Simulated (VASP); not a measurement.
Here is a VASP 6.6.1 calculation.

Contents of POSCAR:

```
GaSb
1.0
    0.0000000000      3.0176570942      3.0176570942
    3.0176570942      0.0000000000      3.0176570942
    3.0176570942      3.0176570942      0.0000000000
Sb Ga
1 1
Direct
    0.7500000000      0.7500000000      0.7500000000
    0.0000000000      0.0000000000      0.0000000000
```

INCAR.step1

```
PREC = Accurate ; ENCUT = 520
EDIFF = 1E-5 ; ISMEAR = -1
SIGMA = 0.05 ; LREAL = F
LASPH = T ; NELM = 100
ALGO = Normal ; ISIF = 2
LWAVE = T ; GGA = PE
NBANDS = 16
```

The input INCAR.step2:

```
PREC = Accurate ; ENCUT = 520
EDIFF = 1E-7 ; ISMEAR = -1
SIGMA = 0.05 ; LREAL = F
LASPH = T ; NELM = 100
ALGO = Normal ; ISIF = 2
LWAVE = F ; LCHARG = T
METAGGA = R2SCAN ; LHFCALC = T
AEXX = 0.25 ; LMIXTAU = T
PRECFOCK = Normal ; LELF = T
LVHAR = T ; ISTART = 1
NBANDS = 16
```

Contents of KPOINTS:

```
regular mesh
0
Gamma
  4 4 4
```

Potentials or basis: VASP PAW PBE potentials, release 64 (Sb, Ga_d).

Launch:

```console
$ cat potpaw_PBE.64/Sb/POTCAR potpaw_PBE.64/Ga_d/POTCAR > POTCAR
$ cp INCAR.step1 INCAR
$ mpirun -np 1 vasp_std > vasp.out
$ cp INCAR.step2 INCAR
$ mpirun -np 1 vasp_std > vasp.out
```

Predict the band gap on the k mesh.

2.07 eV (least direct gap 2.17 eV).

Predict the pressure.

1.4 GPa.

Caveat: the k points lie up to 0.45 Å⁻¹ apart; the PAW data sets were made with another functional, which shifts forces and pressure a little; spin-orbit coupling is left out, which moves the levels of the heavy elements. A k mesh can miss the band edges.

Time and hardware: the r2SCAN0 single point behind this (2 atoms in its input) needed 7.2 min (wall time) on one MPI rank of AMD EPYC 9R45 (Zen 5). The host was shared, so the time is rough.
